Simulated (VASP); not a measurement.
# C in VASP: single point with PBE+D3(BJ)

Aim: the single point of C with PBE+D3(BJ).

All numbers are computed with VASP 6.6.1; they aren't measurements. Logs are shortened: lines on timing, memory, paths and dates and some standing lists are left out, and cuts for length are marked.

## (1) The cell of the first run

The cell holds a slab with vacuum, 7 atoms: a = 2.466 Å, b = 2.465 Å, c = 25.784 Å, α = 90.00°, β = 90.00°, γ = 120.01°.

## (2) Single point, PBE+D3(BJ), collinear spin

INCAR reads:

```
  PREC = Accurate
  ENCUT = 520
  EDIFF = 1E-6
  ISMEAR = 0
  SIGMA = 0.05
  LREAL = F
  LASPH = T
  NELM = 150
  ALGO = Normal
  ISIF = 2
  LWAVE = F
  LCHARG = F
  ISPIN = 2
  MAGMOM = 0 0 0 0 0 0 2
  LORBIT = 11
  LDIPOL = T
  IDIPOL = 3
  DIPOL = 0.5 0.5 0.486
  GGA = PE
  IVDW = 12
  NBANDS = 27
```

KPOINTS reads:

```
Automatic mesh
0
Gamma
  12 12 1
```

POSCAR reads:

```
C
1.0
    2.4656258795      0.0000000000      0.0000000000
   -1.2328129398      2.1341717714      0.0000000000
    0.0000000000      0.0000000000     25.7842703295
C
7
Direct
    0.6666996624      0.3333993247      0.3296583495
    0.3333003377      0.6666006753      0.3296583495
    0.3006325490      0.6012650980      0.4601421485
    0.9673118252      0.9346236503      0.4600146895
    0.5985820243      0.1971640487      0.5885586230
    0.2652159265      0.5304318530      0.5804374312
    0.5986025353      0.1972050707      0.6510514775
```

Potentials or basis: VASP PAW PBE potentials, release 64 (C).

On the command line:

```bash
cat potpaw_PBE.64/C/POTCAR > POTCAR
mpirun -np 1 vasp_std > vasp.out
```

OUTCAR:

```text
PREC = Accurate
   ENCUT = 520
   EDIFF = 1E-6
   ISMEAR = 0
   LREAL = F
   LASPH = T
   NELM = 150
   ISIF = 2
   ISPIN = 2
   LORBIT = 11
   GGA = PE
   IVDW = 12
 IVDW          = 12

 ion  position               nearest neighbor table
   1  0.667  0.333  0.330-   2 1.42   2 1.42   2 1.42
   2  0.333  0.667  0.330-   1 1.42   1 1.42   1 1.42
   3  0.301  0.601  0.460-   4 1.42   4 1.42   4 1.42
   4  0.967  0.935  0.460-   3 1.42   3 1.42   3 1.42
   5  0.599  0.197  0.589-   6 1.44   6 1.44   6 1.44   7 1.61
   6  0.265  0.530  0.580-   5 1.44   5 1.44   5 1.44
   7  0.599  0.197  0.651-   5 1.61

  Warning from LATTYP: Monoclinic adjustment (A1->A3, A2->A1, A3->A2)!
  LATTYP: Found a base centered orthorhombic cell.
 ALAT       =     2.4656258795
 B/A-ratio  =     1.7311399829
 C/A-ratio  =    10.4574950092

  Lattice vectors:

 A1 = (   1.2328129398,  -2.1341717714,   0.0000000000)
 A2 = (   1.2328129397,   2.1341717714,   0.0000000000)
 A3 = (   0.0000000000,   0.0000000000,  25.7842703295)

Analysis of symmetry for initial positions (statically):
=====================================================================
 Subroutine PRICEL returns:
 Original cell was already a primitive cell.

 Routine SETGRP: Setting up the symmetry group for a
 base centered orthorhombic supercell.

 Subroutine GETGRP returns: Found  2 space group operations
 (whereof  2 operations were pure point group operations)
 out of a pool of  8 trial point group operations.

The static configuration has the point symmetry C_1h.

Analysis of symmetry for dynamics (positions and initial velocities):
=====================================================================
 Subroutine PRICEL returns:
 Original cell was already a primitive cell.

 Routine SETGRP: Setting up the symmetry group for a
 base centered orthorhombic supercell.

 Subroutine GETGRP returns: Found  2 space group operations
 (whereof  2 operations were pure point group operations)
 out of a pool of  8 trial point group operations.

The dynamic configuration has the point symmetry C_1h.

Analysis of structural, dynamic, and magnetic symmetry:
=====================================================================
 Subroutine PRICEL returns:
 Original cell was already a primitive cell.

 Routine SETGRP: Setting up the symmetry group for a
 base centered orthorhombic supercell.

 Subroutine GETGRP returns: Found  2 space group operations
 (whereof  2 operations were pure point group operations)
 out of a pool of  8 trial point group operations.

The overall configuration has the point symmetry C_1h.

 Subroutine INISYM returns: Found  2 space group operations
 (whereof  2 operations are pure point group operations),
 and found     1 'primitive' translations

----------------------------------------------------------------------------------------

                                     Primitive cell

  volume of cell :     135.6786

  direct lattice vectors                    reciprocal lattice vectors
     2.465625880  0.000000000  0.000000000     0.405576535  0.234282923  0.000000000
    -1.232812940  2.134171771  0.000000000     0.000000000  0.468565845  0.000000000
     0.000000000  0.000000000 25.784270329     0.000000000  0.000000000  0.038783335

  length of vectors
     2.465625880  2.464653504 25.784270329     0.468381056  0.468565845  0.038783335

  position of ions in fractional coordinates (direct lattice)
     0.666699662  0.333399325  0.329658350
     0.333300338  0.666600675  0.329658350
     0.300632549  0.601265098  0.460142148
     0.967311825  0.934623650  0.460014689
     0.598582024  0.197164049  0.588558623
     0.265215926  0.530431853  0.580437431
     0.598602535  0.197205071  0.651051477

  ion indices of the primitive-cell ions
[... 63 lines left out ...]
   number of dos      NEDOS =    301   number of ions     NIONS =      7
   total plane-waves  NPLWV =  62208
   dimension x,y,z NGX =    18 NGY =   18 NGZ =  192
   dimension x,y,z NGXF=    36 NGYF=   36 NGZF=  384
   ions per type =               7
   NGX,Y,Z   is equivalent  to a cutoff of  12.14, 12.14, 12.38 a.u.
   NGXF,Y,Z  is equivalent  to a cutoff of  24.27, 24.28, 24.76 a.u.
 SYSTEM =  unknown system
   PREC   = accura    normal or accurate (medium, high low for compatibility)
   ISTART =      0    job   : 0-new  1-cont  2-samecut
   ICHARG =      2    charge: 1-file 2-atom 10-const
   ISPIN  =      2    spin polarized calculation?
   LNONCOLLINEAR =      F non collinear calculations
   LSORBIT =      F    spin-orbit coupling
   LASPH  =      T    aspherical Exc in radial PAW
   ENCUT  =  520.0 eV  38.22 Ry    6.18 a.u.   4.58  4.58 47.94*2*pi/ulx,y,z
   NELM   =    150;   NELMIN=  2; NELMDL= -5     # of ELM steps
   EDIFF  = 0.1E-05   stopping-criterion for ELM
   LREAL  =      F    real-space projection
   EDIFFG = 0.1E-04   stopping-criterion for IOM
   NSW    =      0    number of steps for IOM
   IBRION =     -1    ionic relax: 0-MD 1-quasi-New 2-CG
   NFREE  =      0    steps in history (QN), initial steepest desc. (CG)
   ISIF   =      2    stress and relaxation
   ISYM   =      2    0-nonsym 1-usesym 2-fastsym
   POTIM  = 0.5000    time-step for ionic-motion
   TEBEG  =    0.0;   TEEND  =   0.0 temperature during run
   PSTRESS=    0.0 pullay stress
   NELECT =      28.0000    total number of electrons
   NUPDOWN=      -1.0000    fix difference up-down
   EMIN   =  10.00;   EMAX   =-10.00  energy-range for DOS
   EFERMI =   0.00;   METHOD = LEGACY
   ISMEAR =     0;   SIGMA  =   0.05  broadening in eV -4-tet -1-fermi 0-gaus
   EFERMI_NEDOS =   21; number of points for ismear=-14 and -15
   IALGO  =     38    algorithm
   IMIX   =      4    mixing-type and parameters
     AMIX     =   0.40;   BMIX     =  1.00
     AMIX_MAG =   1.60;   BMIX_MAG =  1.00
  volume/ion in A,a.u.               =      19.38       130.80
  Fermi-wavevector in a.u.,A,eV,Ry     =   0.967439  1.828195 12.734219  0.935939
  Thomas-Fermi vector in A             =   2.097325
   LORBIT       =     11    0 simple, 1 ext, 2 COOP (PROOUT), +10 PAW based schemes
   GGA     = PE    functional components
   LHFCALC =     F    Hartree Fock is set to
   AEXX    =    0.0000 exact exchange contribution
   IVDW    =    12    specifies the selected vdW correction
   LEPSILON=     F    determine dielectric tensor
   LRPA    =     F    only Hartree local field effects (RPA)
 spin polarized calculation
 Gauss-broadening in eV      SIGMA  =   0.05
  energy-cutoff  :      520.00
  volume of cell :      135.68
 maximum number of plane-waves:      3704
   NGX =  9   NGY =  9   NGZ = 95

 dipolmoment           0.000000      0.000000     -0.007958 electrons x Angstroem

 number of electron      27.9999999 magnetization       0.0002776

 number of electron      27.9999999 magnetization      -0.0001004

 dipolmoment           0.000000      0.000000      0.047408 electrons x Angstroem

 Free energy of the ion-electron system (eV)
  ---------------------------------------------------
  ext. energy  EPLUGINS =         0.00000000
  ---------------------------------------------------
  free energy    TOTEN  =       -58.98280039 eV

  energy without entropy =      -58.98077307  energy(sigma->0) =      -58.98178673

 E-fermi :  -0.4129     XC(G=0):  -5.0560

 val. band max:       -0.5006099678   @ k =   0.3333   0.3333   0.0000
 cond. band min:      -0.3952178009   @ k =   0.1667   0.3333   0.0000
 fundamental gap:      0.1053921669
 Fermi energy:        -0.4128978194

 spin component 1

 k-point     1 :       0.0000    0.0000    0.0000
  band No.  band energies     occupation
      1     -22.1724      1.00000
      2     -20.3817      1.00000
      3     -20.0059      1.00000
      4     -14.1293      1.00000
      5      -8.9008      1.00000
      6      -7.9442      1.00000
[... 685 lines left out ...]
     25      11.2580      0.00000
     26      11.5745      0.00000

 [... further k-points ...]

 spin component 2

 k-point     1 :       0.0000    0.0000    0.0000
  band No.  band energies     occupation
      1     -22.1724      1.00000
      2     -20.3817      1.00000
      3     -20.0059      1.00000
      4     -14.1294      1.00000
      5      -8.9007      1.00000
      6      -7.9442      1.00000
[... 685 lines left out ...]
     25      11.2626      0.00000
     26      11.5745      0.00000

 [... further k-points ...]

 [bands above 26 left out]

------------------------ aborting loop because EDIFF is reached ----------------------------------------

 vacuum level on the upper side and lower side of the slab       (xc-potential included)         0.825        -0.803

 Edisp (eV)   -0.98229

 E8    (eV) :    -0.2895

  FORCE on cell =-STRESS in cart. coord.  units (eV):
  Direction    XX          YY          ZZ          XY          YZ          ZX
  --------------------------------------------------------------------------------------
  -------------------------------------------------------------------------------------
  Total       2.19166     2.22460     0.03699    -0.00000     0.02480    -0.00000
  in kB      25.88048    26.26944     0.43680    -0.00000     0.29281    -0.00000
  external pressure =       17.53 kB  Pullay stress =        0.00 kB

 VOLUME and BASIS-vectors are now :
 -----------------------------------------------------------------------------
  energy-cutoff  :      520.00
  volume of cell :      135.68
      direct lattice vectors                 reciprocal lattice vectors
     2.465625880  0.000000000  0.000000000     0.405576535  0.234282923  0.000000000
    -1.232812940  2.134171771  0.000000000     0.000000000  0.468565845  0.000000000
     0.000000000  0.000000000 25.784270329     0.000000000  0.000000000  0.038783335

 POSITION                                       TOTAL-FORCE (eV/Angst)
 -----------------------------------------------------------------------------------
      1.23281      0.71153      8.50000         0.000000     -0.055263     -0.006775
      0.00000      1.42264      8.50000        -0.000000      0.052012      0.004228
     -0.00000      1.28320     11.86443         0.000000     -0.000698     -0.023909
      1.23281      1.99465     11.86114        -0.000000      0.000503      0.029199
      1.23281      0.42078     15.17555         0.000000     -0.008193     -0.015376
     -0.00000      1.13203     14.96616        -0.000000      0.008651     -0.031391
      1.23281      0.42087     16.78689        -0.000000      0.002988      0.044024
 -----------------------------------------------------------------------------------
    total drift:                                0.000004     -0.000250      0.000057

  FREE ENERGIE OF THE ION-ELECTRON SYSTEM (eV)
  ---------------------------------------------------
  free  energy   TOTEN  =       -59.9650932217 eV

  energy  without entropy=      -59.9630658974  energy(sigma->0) =      -59.96407956

 vacuum level on the upper side and lower side of the slab         5.597         3.956

 total charge

# of ion       s       p       d       tot
------------------------------------------
    1        0.862   1.791   0.000   2.654
    2        0.864   1.786   0.000   2.649
    3        0.864   1.786   0.000   2.650
    4        0.863   1.792   0.000   2.654
    5        0.851   1.840   0.000   2.691
    6        0.878   1.739   0.000   2.618
    7        1.049   1.052   0.000   2.101
--------------------------------------------------
tot          6.231  11.787   0.000  18.017

 magnetization (x)

# of ion       s       p       d       tot
------------------------------------------
    1       -0.000  -0.000   0.000  -0.000
    2       -0.000  -0.000   0.000  -0.000
    3       -0.000  -0.000   0.000  -0.000
    4       -0.000  -0.000   0.000  -0.000
    5        0.000   0.000   0.000   0.000
    6       -0.000  -0.000   0.000  -0.000
    7       -0.000  -0.000   0.000  -0.000
--------------------------------------------------
tot         -0.000  -0.000   0.000  -0.000
```

It took 16 min on 1 thread of AMD EPYC 7R43 (Zen 3), shared host; peak memory 0.39 GiB.

What came out:

```yaml
Free_energy: -59.9651 eV
Largest_force: 0.056 eV/Å
Band_gap_on_the_k_mesh: zero (filled and empty bands overlap)
Net_moment: 0.00 μB per cell
Valence_electrons_inside_the_program's_atomic_spheres: C 2.65, 2.69, 2.62, 2.10 (each value once)
Dispersion_energy_per_atom: -0.140 eV
```

Forces in eV/Å, atoms in the order of the input:
```
C    0.000 -0.055 -0.007
C    0.000  0.052  0.004
C    0.000 -0.001 -0.024
C    0.000  0.001  0.029
C    0.000 -0.008 -0.015
C    0.000  0.009 -0.031
C    0.000  0.003  0.044
```

Levels at points of the mesh, in eV from the Fermi level:
Spin up:
| k point | band 11 | band 12 | band 13 | band 14 | band 15 | band 16 | band 17 | band 18 |
| --- | --- | --- | --- | --- | --- | --- | --- | --- |
| (0.00, 0.00, 0.00) | -3.45 | -3.12 | -3.11 | 0.30 | 3.50 | 4.25 | 4.25 | 4.88 |
| (0.50, 0.00, 0.00) | -4.92 | -2.94 | -2.65 | -2.43 | 0.10 | 1.22 | 1.66 | 2.68 |
| (0.00, 0.50, 0.00) | -4.92 | -2.96 | -2.68 | -2.36 | 0.03 | 1.21 | 1.73 | 2.67 |
Spin down:
```tsv
k point	band 10	band 11	band 12	band 13	band 14	band 15	band 16	band 17	band 18	band 19
(0.00, 0.00, 0.00)	-3.45	-3.45	-3.12	-3.11	0.30	3.50	4.24	4.25	4.75	5.39
(0.50, 0.00, 0.00)	-6.49	-4.92	-2.94	-2.65	-2.43	0.10	1.22	1.66	2.68	5.21
(0.00, 0.50, 0.00)	-6.50	-4.92	-2.96	-2.68	-2.36	0.03	1.21	1.73	2.67	5.19
```

The gap in the log of VASP goes by the Fermi energy; the results here count the filled bands.